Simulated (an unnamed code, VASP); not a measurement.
## MoS2: VASP beside the unnamed code

```
Mo S
1.0
     3.18413    0.00000    0.00000
    -1.59206    2.75753    0.00000
     0.00000    0.00000   17.33460
Mo S
1 2
Cartesian
  0.0100 0.0000 0.0000
  0.0000 1.8384 1.5513
  0.0000 1.8384 15.7833
```

Alike in both runs: task single point; functional LDA; k mesh 12 × 12 × 2; occupations gaussian, width 0.15 eV; no spin polarisation.

|  | VASP | unnamed code |
| --- | --- | --- |
| version | VASP 6.6.1 | unnamed code |
| potentials or method | VASP PAW LDA potentials, release 64 (Mo_sv, S), cutoff 520 eV | plane waves, PAW |
| valence electrons in the cell | 26 | 26 |

|  | VASP | unnamed code | unnamed code less VASP |
| --- | --- | --- | --- |
| rms of the force components (eV/Å) | 0.194 | 0.202 | +0.0074 |

LDA's correlation is that of Perdew and Zunger in VASP and of Perdew and Wang (1992) in the unnamed code. Atom by atom the forces differ by 0.008 eV/Å (rms over components).
